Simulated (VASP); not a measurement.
# K (P6_3/mmc) in VASP: further runs

Runs on K. Level: PBE. Tasks: single point.

Program: VASP 6.6.1. These are calculated values, not measurements. Logs are shortened: lines on timing, memory, paths and dates and some standing lists are left out, and cuts for length are marked.

## (1) The cell of the first run

Symmetry: P6_3/mmc, No. 194, hexagonal system. The conventional cell has a = 4.715 Å, b = 4.715 Å, c = 15.323 Å, α = 90.00°, β = 90.00°, γ = 120.00°.

This isn't the form of K at room conditions, which is bcc.

## (2) Single point, PBE

Input file INCAR:

```
PREC = Accurate
ENCUT = 520
EDIFF = 1E-6
ISMEAR = -1
SIGMA = 0.1
LREAL = False
LASPH = True
NELM = 80
ALGO = Normal
ISIF = 2
LWAVE = False
LCHARG = True
GGA = PE
LELF = True
LVHAR = True
NBANDS = 26
```

Input file KPOINTS:

```
regular mesh
0
Gamma
  8 8 3
```

Input file POSCAR:

```
K
1.0
    4.7146953698      0.0000000000      0.0000000000
   -2.3573476849      4.0830459613      0.0000000000
    0.0000000000      0.0000000000     15.3227599518
K
4
Direct
    0.0000000000      0.0000000000      0.0000000000
    0.0000000000      0.0000000000      0.5000000000
    0.3333333333      0.6666666667      0.2500000000
    0.6666666667      0.3333333333      0.7500000000
```

Potentials or basis: VASP PAW PBE potentials, release 64 (K_sv).

On the command line:

```sh
$ cat potpaw_PBE.64/K_sv/POTCAR > POTCAR
$ mpirun -np 1 vasp_std > vasp.out
```

OUTCAR:

```text
PREC = Accurate
   ENCUT = 520
   EDIFF = 1E-6
   ISMEAR = -1
   LREAL = False
   LASPH = True
   NELM = 80
   ISIF = 2
   GGA = PE

 ion  position               nearest neighbor table
   1  0.000  0.000  0.000-
   2  0.000  0.000  0.500-
   3  0.333  0.667  0.250-
   4  0.667  0.333  0.750-

  LATTYP: Found a hexagonal cell.
 ALAT       =     4.7146953698
 C/A-ratio  =     3.2500000000

  Lattice vectors:

 A1 = (   4.7146953698,   0.0000000000,   0.0000000000)
 A2 = (  -2.3573476849,   4.0830459613,   0.0000000000)
 A3 = (   0.0000000000,   0.0000000000,  15.3227599518)

Analysis of symmetry for initial positions (statically):
=====================================================================
 Subroutine PRICEL returns:
 Original cell was already a primitive cell.

 Routine SETGRP: Setting up the symmetry group for a
 hexagonal supercell.

 Subroutine GETGRP returns: Found 24 space group operations
 (whereof 12 operations were pure point group operations)
 out of a pool of 24 trial point group operations.

The static configuration has the point symmetry D_3d.
 The point group associated with its full space group is D_6h.

Analysis of symmetry for dynamics (positions and initial velocities):
=====================================================================
 Subroutine PRICEL returns:
 Original cell was already a primitive cell.

 Routine SETGRP: Setting up the symmetry group for a
 hexagonal supercell.

 Subroutine GETGRP returns: Found 24 space group operations
 (whereof 12 operations were pure point group operations)
 out of a pool of 24 trial point group operations.

The dynamic configuration has the point symmetry D_3d.
 The point group associated with its full space group is D_6h.

 Subroutine INISYM returns: Found 24 space group operations
 (whereof 12 operations are pure point group operations),
 and found     1 'primitive' translations

----------------------------------------------------------------------------------------

                                     Primitive cell

  volume of cell :     294.9680

  direct lattice vectors                    reciprocal lattice vectors
     4.714695370  0.000000000  0.000000000     0.212102781  0.122457598  0.000000000
    -2.357347685  4.083045961  0.000000000     0.000000000  0.244915196  0.000000000
     0.000000000  0.000000000 15.322759952     0.000000000  0.000000000  0.065262394

  length of vectors
     4.714695370  4.714695370 15.322759952     0.244915196  0.244915196  0.065262394

  position of ions in fractional coordinates (direct lattice)
     0.000000000  0.000000000  0.000000000
     0.000000000  0.000000000  0.500000000
     0.333333333  0.666666667  0.250000000
     0.666666667  0.333333333  0.750000000

  ion indices of the primitive-cell ions
   primitive index   ion index
                 1           1
                 2           2
                 3           3
                 4           4

----------------------------------------------------------------------------------------

 KPOINTS: regular mesh

Automatic generation of k-mesh.
 Grid dimensions read from file:
 generate k-points for:    8    8    3

 Generating k-lattice:

  Cartesian coordinates                     Fractional coordinates (reciprocal lattice)
     0.026512848  0.015307200  0.000000000     0.125000000  0.000000000  0.000000000
     0.000000000  0.030614399  0.000000000     0.000000000  0.125000000  0.000000000
     0.000000000  0.000000000  0.021754131     0.000000000  0.000000000  0.333333333

  Length of vectors
     0.030614399  0.030614399  0.021754131

  Shift w.r.t. Gamma in fractional coordinates (k-lattice)
     0.000000000  0.000000000  0.000000000

 Subroutine IBZKPT returns following result:
 ===========================================

 Found     20 irreducible k-points:

 Following reciprocal coordinates:
            Coordinates               Weight
  0.000000  0.000000  0.000000      1.000000
  0.125000 -0.000000  0.000000      6.000000
  0.250000 -0.000000  0.000000      6.000000
  0.375000 -0.000000  0.000000      6.000000
  0.500000 -0.000000  0.000000      3.000000
  0.125000  0.125000  0.000000      6.000000
[... 12 lines left out ...]
  0.250000  0.250000  0.333333     12.000000
  0.375000  0.250000  0.333333     12.000000
   k-points           NKPTS =     20   k-points in BZ     NKDIM =     20   number of bands    NBANDS=     26
   number of dos      NEDOS =    301   number of ions     NIONS =      4
   total plane-waves  NPLWV = 155520
   dimension x,y,z NGX =    36 NGY =   36 NGZ =  120
   dimension x,y,z NGXF=    72 NGYF=   72 NGZF=  240
   ions per type =               4
   NGX,Y,Z   is equivalent  to a cutoff of  12.69, 12.69, 13.02 a.u.
   NGXF,Y,Z  is equivalent  to a cutoff of  25.39, 25.39, 26.04 a.u.
 SYSTEM =  unknown system
   PREC   = accura    normal or accurate (medium, high low for compatibility)
   ISTART =      0    job   : 0-new  1-cont  2-samecut
   ICHARG =      2    charge: 1-file 2-atom 10-const
   ISPIN  =      1    spin polarized calculation?
   LNONCOLLINEAR =      F non collinear calculations
   LSORBIT =      F    spin-orbit coupling
   LASPH  =      T    aspherical Exc in radial PAW
   ENCUT  =  520.0 eV  38.22 Ry    6.18 a.u.   8.77  8.77 28.49*2*pi/ulx,y,z
   NELM   =     80;   NELMIN=  2; NELMDL= -5     # of ELM steps
   EDIFF  = 0.1E-05   stopping-criterion for ELM
   LREAL  =      F    real-space projection
   EDIFFG = 0.1E-04   stopping-criterion for IOM
   NSW    =      0    number of steps for IOM
   IBRION =     -1    ionic relax: 0-MD 1-quasi-New 2-CG
   NFREE  =      0    steps in history (QN), initial steepest desc. (CG)
   ISIF   =      2    stress and relaxation
   ISYM   =      2    0-nonsym 1-usesym 2-fastsym
   POTIM  = 0.5000    time-step for ionic-motion
   TEBEG  =    0.0;   TEEND  =   0.0 temperature during run
   PSTRESS=    0.0 pullay stress
   NELECT =      36.0000    total number of electrons
   NUPDOWN=      -1.0000    fix difference up-down
   EMIN   =  10.00;   EMAX   =-10.00  energy-range for DOS
   EFERMI =   0.00;   METHOD = LEGACY
   ISMEAR =    -1;   SIGMA  =   0.10  broadening in eV -4-tet -1-fermi 0-gaus
   EFERMI_NEDOS =   21; number of points for ismear=-14 and -15
   IALGO  =     38    algorithm
   IMIX   =      4    mixing-type and parameters
     AMIX     =   0.40;   BMIX     =  1.00
     AMIX_MAG =   1.60;   BMIX_MAG =  1.00
  volume/ion in A,a.u.               =      73.74       497.64
  Fermi-wavevector in a.u.,A,eV,Ry     =   0.812052  1.534556  8.972077  0.659429
  Thomas-Fermi vector in A             =   1.921524
   LORBIT       =      0    0 simple, 1 ext, 2 COOP (PROOUT), +10 PAW based schemes
   GGA     = PE    functional components
   LHFCALC =     F    Hartree Fock is set to
   AEXX    =    0.0000 exact exchange contribution
   IVDW    =     0    specifies the selected vdW correction
   LEPSILON=     F    determine dielectric tensor
   LRPA    =     F    only Hartree local field effects (RPA)
 non-spin polarized calculation
  energy-cutoff  :      520.00
  volume of cell :      294.97
 maximum number of plane-waves:      7983
 NGX is ok and might be reduce to    36

 number of electron      36.0000004 magnetization

 Free energy of the ion-electron system (eV)
  ---------------------------------------------------
  ext. energy  EPLUGINS =         0.00000000
  ---------------------------------------------------
  free energy    TOTEN  =        -4.23940448 eV

  energy without entropy =       -4.13387213  energy(sigma->0) =       -4.18663831

 E-fermi :  -0.1321     XC(G=0):  -5.6441

 val. band max:       -0.2018969594   @ k =   0.2500   0.2500   0.3333
 cond. band min:      -0.0762881887   @ k =   0.3750   0.1250   0.3333
 fundamental gap:      0.1256087707
 Fermi energy:        -0.1321007683

 k-point     1 :       0.0000    0.0000    0.0000
  band No.  band energies     occupation
      1     -32.2532      2.00000
      2     -32.2516      2.00000
      3     -32.2511      2.00000
      4     -32.2494      2.00000
      5     -15.7706      2.00000
      6     -15.7380      2.00000
[... 18 lines left out ...]
     25       3.9199      0.00000
     26       3.9745      0.00000

 k-point     2 :       0.1250   -0.0000    0.0000
  band No.  band energies     occupation
      1     -32.2527      2.00000
      2     -32.2512      2.00000
      3     -32.2507      2.00000
      4     -32.2492      2.00000
      5     -15.7674      2.00000
      6     -15.7392      2.00000
[... 18 lines left out ...]
     25       3.5222      0.00000
     26       3.5380      0.00000

 k-point     3 :       0.2500   -0.0000    0.0000
  band No.  band energies     occupation
      1     -32.2516      2.00000
      2     -32.2504      2.00000
      3     -32.2499      2.00000
      4     -32.2487      2.00000
      5     -15.7591      2.00000
      6     -15.7472      2.00000
[... 18 lines left out ...]
     25       2.8411      0.00000
     26       2.8476      0.00000

 k-point     4 :       0.3750   -0.0000    0.0000
  band No.  band energies     occupation
      1     -32.2502      2.00000
      2     -32.2496      2.00000
      3     -32.2490      2.00000
      4     -32.2483      2.00000
      5     -15.7620      2.00000
      6     -15.7617      2.00000
[... 18 lines left out ...]
     25       2.5311      0.00000
     26       2.5384      0.00000
[... 380 lines left out ...]
      1     -32.2495      2.00000
      2     -32.2494      2.00000
      3     -32.2485      2.00000
      4     -32.2484      2.00000
      5     -15.7634      2.00000
      6     -15.7618      2.00000
[... 18 lines left out ...]
     25       2.1734      0.00000
     26       2.2648      0.00000

 k-point    19 :       0.2500    0.2500    0.3333
  band No.  band energies     occupation
      1     -32.2495      2.00000
      2     -32.2494      2.00000
      3     -32.2485      2.00000
      4     -32.2484      2.00000
      5     -15.7575      2.00000
      6     -15.7565      2.00000
[... 18 lines left out ...]
     25       2.1327      0.00000
     26       2.3768      0.00000

 k-point    20 :       0.3750    0.2500    0.3333
  band No.  band energies     occupation
      1     -32.2490      2.00000
      2     -32.2490      2.00000
      3     -32.2484      2.00000
      4     -32.2484      2.00000
      5     -15.7583      2.00000
      6     -15.7575      2.00000
[... 18 lines left out ...]
     25       1.7684      0.00000
     26       1.9539      0.00000

------------------------ aborting loop because EDIFF is reached ----------------------------------------

  FORCE on cell =-STRESS in cart. coord.  units (eV):
  Direction    XX          YY          ZZ          XY          YZ          ZX
  --------------------------------------------------------------------------------------
  -------------------------------------------------------------------------------------
  Total        0.0429959      0.0429959     -0.0073809      0.0000000      0.0000000      0.0000000
  in kB        0.2335410      0.2335410     -0.0400910      0.0000000      0.0000000      0.0000000
  external PRESSURE =       0.1423303 kB  Pullay stress =       0.0000000 kB

 VOLUME and BASIS-vectors are now :
 -----------------------------------------------------------------------------
  energy-cutoff  :      520.00
  volume of cell :      294.97
      direct lattice vectors                 reciprocal lattice vectors
     4.714695370  0.000000000  0.000000000     0.212102781  0.122457598  0.000000000
    -2.357347685  4.083045961  0.000000000     0.000000000  0.244915196  0.000000000
     0.000000000  0.000000000 15.322759952     0.000000000  0.000000000  0.065262394

 POSITION                                       TOTAL-FORCE (eV/Angst)
 -----------------------------------------------------------------------------------
      0.00000      0.00000      0.00000        -0.000000      0.000000     -0.000000
      0.00000      0.00000      7.66138        -0.000000      0.000000     -0.000000
     -0.00000      2.72203      3.83069         0.000000     -0.000000      0.000000
      2.35735      1.36102     11.49207        -0.000000      0.000000      0.000000
 -----------------------------------------------------------------------------------
    total drift:                               -0.000000      0.000000      0.000000

  FREE ENERGIE OF THE ION-ELECTRON SYSTEM (eV)
  ---------------------------------------------------
  free  energy   TOTEN  =        -4.2394044840 eV

  energy  without entropy=       -4.1338721301  energy(sigma->0) =       -4.18663831
```

It took 78 s on 1 thread of Intel Xeon 6975P-C (Granite Rapids), shared host; peak memory 0.42 GiB.

What came out:

- Free energy: -4.2394 eV
- Pressure: 0.0 GPa
- Band gap on the k mesh: zero (bands 18 and 19 overlap by 2.05 eV)

## (3) Single point, PBE (73.74 Å³/atom)

Input file INCAR:

```
SYSTEM = K
PREC = Accurate ; ENCUT = 520
EDIFF = 1E-6 ; ISMEAR = -1
SIGMA = 0.1 ; LREAL = .FALSE.
LASPH = .TRUE. ; NELM = 80
ALGO = Normal ; ISIF = 2
LWAVE = .FALSE. ; LCHARG = .TRUE.
GGA = PE ; LELF = .TRUE.
LVHAR = .TRUE. ; NBANDS = 26
```

Input file KPOINTS:

```
Automatic mesh
0
G
  8 8 3
  0 0 0
```

POSCAR is that of step 2.

Potentials or basis: VASP PAW PBE potentials, release 64 (K_sv).

On the command line:

```sh
$ cat potpaw_PBE.64/K_sv/POTCAR > POTCAR
$ mpirun -np 1 vasp_std > vasp.out
```

OUTCAR:

```text
SYSTEM = K
   PREC = Accurate
   ENCUT = 520
   EDIFF = 1E-6
   ISMEAR = -1
   LREAL = .FALSE.
   LASPH = .TRUE.
   NELM = 80
   ISIF = 2
   GGA = PE

 ion  position               nearest neighbor table
   1  0.000  0.000  0.000-
   2  0.000  0.000  0.500-
   3  0.333  0.667  0.250-
   4  0.667  0.333  0.750-

  LATTYP: Found a hexagonal cell.
 ALAT       =     4.7146953698
[... 771 lines left out ...]

  FORCE on cell =-STRESS in cart. coord.  units (eV):
  Direction    XX          YY          ZZ          XY          YZ          ZX
  --------------------------------------------------------------------------------------
  -------------------------------------------------------------------------------------
  Total        0.0429959      0.0429959     -0.0073809      0.0000000      0.0000000      0.0000000
  in kB        0.2335410      0.2335410     -0.0400910      0.0000000      0.0000000      0.0000000
  external PRESSURE =       0.1423303 kB  Pullay stress =       0.0000000 kB

 VOLUME and BASIS-vectors are now :
 -----------------------------------------------------------------------------
  energy-cutoff  :      520.00
  volume of cell :      294.97
      direct lattice vectors                 reciprocal lattice vectors
     4.714695370  0.000000000  0.000000000     0.212102781  0.122457598  0.000000000
    -2.357347685  4.083045961  0.000000000     0.000000000  0.244915196  0.000000000
     0.000000000  0.000000000 15.322759952     0.000000000  0.000000000  0.065262394

 POSITION                                       TOTAL-FORCE (eV/Angst)
 -----------------------------------------------------------------------------------
      0.00000      0.00000      0.00000        -0.000000      0.000000     -0.000000
      0.00000      0.00000      7.66138        -0.000000      0.000000     -0.000000
     -0.00000      2.72203      3.83069         0.000000     -0.000000      0.000000
      2.35735      1.36102     11.49207        -0.000000      0.000000      0.000000
 -----------------------------------------------------------------------------------
    total drift:                               -0.000000      0.000000      0.000000

  FREE ENERGIE OF THE ION-ELECTRON SYSTEM (eV)
  ---------------------------------------------------
  free  energy   TOTEN  =        -4.2394044840 eV

  energy  without entropy=       -4.1338721301  energy(sigma->0) =       -4.18663831
```

stdout:

```text
POSCAR found type information on POSCAR K
 POSCAR found :  1 types and       4 ions
 scaLAPACK will be used
 LDA part: xc-table for (Slater+PW92), standard interpolation
 POSCAR, INCAR and KPOINTS ok, starting setup
 FFT: planning ... GRIDC
 FFT: planning ... GRID_SOFT
 FFT: planning ... GRID
 WAVECAR not read
 entering main loop
```

Wall time 90 s (1 thread of Intel Xeon 6975P-C (Granite Rapids), shared host); peak memory 0.43 GiB.

What came out:

```
Free energy            : -4.2394 eV
Pressure               : 0.0 GPa
Band gap on the k mesh : zero (bands 18 and 19 overlap by 2.05 eV)
```

The gap in the log of VASP goes by the Fermi energy; the results here count the filled bands.